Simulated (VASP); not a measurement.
Runs of VASP 6.6.1 on CoO. The structure is tetragonal, space group I4/mmm (No. 139). The conventional cell has a = 3.016 Å, b = 3.016 Å, c = 4.214 Å, α = 90.00°, β = 90.00°, γ = 90.00°. Within 2.8 Å of Co (site symmetry 4/mmm) lie 6 O at 2.11 to 2.13 Å. O (site symmetry 4/mmm) has 6 Co at 2.11 to 2.13 Å within 2.8 Å. 

| spin | fixed moment (μB) | pressure (GPa) | moment (μB) |
| --- | --- | --- | --- |
| collinear, zero start | 0.0 | (a) | 0.00 |
| collinear, ferromagnetic start | 2.5 | 218.8 | 2.50 |
| collinear | 0.5 | 206.2 | 0.50 |
| collinear, ferromagnetic start | 3.0 | 222.9 | 3.00 |
| collinear, ferromagnetic start | 2.0 | (b) | 2.00 |
| collinear | 1.0 | 208.2 | 1.00 |
| collinear, ferromagnetic start | 1.5 | 211.5 | 1.50 |

Alike in all rows: task single point; level RPBE+D3(BJ); potentials or basis VASP PAW PBE potentials, release 64 (Co, O); cell as given; k mesh 6 × 6 × 6; cutoff (eV) 600; smearing methfessel-paxton 0.2 eV.

Task: Estimate the missing entries.

Result: (a) 203.9; (b) 215.3.

Caveats: all runs use coarse meshes; three body term missing; the dispersion term is far too large for a dense solid, which distorts pressure and volume; the PAW data sets were made with another functional, which shifts forces and pressure a little; the total moment is fixed, so each spin has its own Fermi level and the state may be an excited one (at least some runs); a cell with one magnetic atom can't hold antiferromagnetic order, which such compounds often take (at least some runs); the total moment is fixed, so each spin has its own Fermi level (at least some runs).

Timing: 7 timed runs behind this (RPBE+D3(BJ) single point; inputs of 2 atoms) took 55 s to 1.8 min of wall time each (median 59 s), on one MPI rank of Intel Xeon 8259CL. Launch command: `mpirun -np 1 vasp_std > vasp.out`. The hosts were shared with other jobs, which can slow a run.
